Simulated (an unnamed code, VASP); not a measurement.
One calculation of Te2Mo, two programs

Contents of INCAR:

```
SYSTEM = Te2Mo
ALGO     = Normal         ! electronic algorithm
EDIFF    = 1E-6           ! SCF threshold, eV
ENCUT    = 520            ! plane-wave cutoff, eV
GGA      = CA             ! functional
ISIF     = 2              ! what is computed and relaxed
ISMEAR   = 0              ! smearing method
KPAR     = 4            
LASPH    = .True.         ! aspherical terms in the spheres
LCHARG   = .True.         ! write CHGCAR
LREAL    = .False.        ! projectors in reciprocal space
LVHAR    = .True.       
LWAVE    = .False.        ! write WAVECAR
NBANDS   = 49             ! bands
NELM     = 60             ! most SCF steps
PREC     = Accurate       ! precision mode
SIGMA    = 0.05           ! smearing width, eV
```

Contents of KPOINTS:

```
k-points
0
Gamma
  12 12 1
  0 0 0
```

Contents of POSCAR:

```
Te2Mo
1.0
    3.4709964735      0.0000000000      0.0000000000
   -1.7354982368      3.0059711225      0.0000000000
    0.0000000000      0.0000000000     30.2065362563
Te Mo
6 3
Direct
    0.0030751819      0.0022511894      0.9405159683
    0.4458008273      0.7489985865      0.7128929968
    0.2239322150      0.5865794897      0.1682534351
    0.4427344516      0.7467538437      0.8317465649
    0.2208658393      0.5843347469      0.2871070032
   -0.0030751819     -0.0022511894      0.0594840317
    0.1106633815      0.0810112178      0.7722229666
   -0.1106633815     -0.0810112178      0.2277770334
    0.3333333333      0.6666666667      0.0000000000
```

Input for the unnamed code:

```yaml
crystal:
  lattice:
    - [3.4709964735, 0.0, 0.0]
    - [-1.7354982368, 3.0059711225, 0.0]
    - [0.0, 0.0, 30.2065362563]
  atoms:
    - { symbol: Te, position: [0.0030751819, 0.0022511894, 0.9405159683] }
    - { symbol: Te, position: [0.4458008273, 0.7489985865, 0.7128929968] }
    - { symbol: Te, position: [0.223932215, 0.5865794897, 0.1682534351] }
    - { symbol: Te, position: [0.4427344516, 0.7467538437, 0.8317465649] }
    - { symbol: Te, position: [0.2208658393, 0.5843347469, 0.2871070032] }
    - { symbol: Te, position: [-0.0030751819, -0.0022511894, 0.0594840317] }
    - { symbol: Mo, position: [0.1106633815, 0.0810112178, 0.7722229666] }
    - { symbol: Mo, position: [-0.1106633815, -0.0810112178, 0.2277770334] }
    - { symbol: Mo, position: [0.3333333333, 0.6666666667, 0.0] }
basis:
  ecutwfc: 420
kpoints:
  mp_grid: { grid: [12, 12, 1] }
hamiltonian:
  xc: lda
scf:
  occupations: { method: gaussian, width: 0.05 }
output:
  forces: true
  stress: true
  eigenvalues: true
```

Change from the starting cell: mode 4 (14.1 1/cm) frozen in, largest displacement +0.350 Å.

Alike in both runs: task single point; functional LDA; k mesh 12 × 12 × 1; occupations gaussian, width 0.05 eV; no spin polarisation.

|  | VASP | unnamed code |
| --- | --- | --- |
| version | VASP 6.6.1 | unnamed code |
| potentials or method | VASP PAW LDA potentials, release 64 (Te, Mo_sv) | scalar-relativistic, plane waves, PAW |
| plane-wave cutoff (eV) | 520 | 420 |
| valence electrons in the cell | 78 | 138 |

The unnamed code gave:

- gap on the k mesh at the Fermi level (eV): 0.82
- least direct gap on the mesh (eV): 1.15
- rms of the force components (eV/Å): 0.019

Question: What did VASP give for the same quantities?

Answer: gap on the k mesh at the Fermi level (eV): 0.81; least direct gap on the mesh (eV): 1.15; rms of the force components (eV/Å): 0.024.

LDA's correlation is that of Perdew and Zunger in VASP and of Perdew and Wang (1992) in the unnamed code. Atom by atom the forces differ by 0.027 eV/Å (rms over components). VASP's potentials hold 78 valence electrons a cell and the unnamed code's 138, so a difference there can come from the potentials and not from the codes.

Spin-orbit coupling is off throughout.

How long it took:

|  | unnamed code | VASP |
| --- | --- | --- |
| wall time | 44 s | not given |
| run on | 2 threads | 4 cores (one MPI rank each) |
| processor | Intel Xeon 6975P-C (Granite Rapids) | Intel Xeon Platinum 8488C (Sapphire Rapids) |
| launch command | `dft run input.yaml --threads 2 --pin off --max-ram 5120MiB --backend cpu --events-out ev --progress --plain --runs-dir out` | `mpirun -np 4 vasp_std > vasp.out` |

Each time is that of a single run on a host shared with other jobs, which can slow it. A time includes anything else that the run computed. The unnamed code was a development build. These times show the scale of the cost.
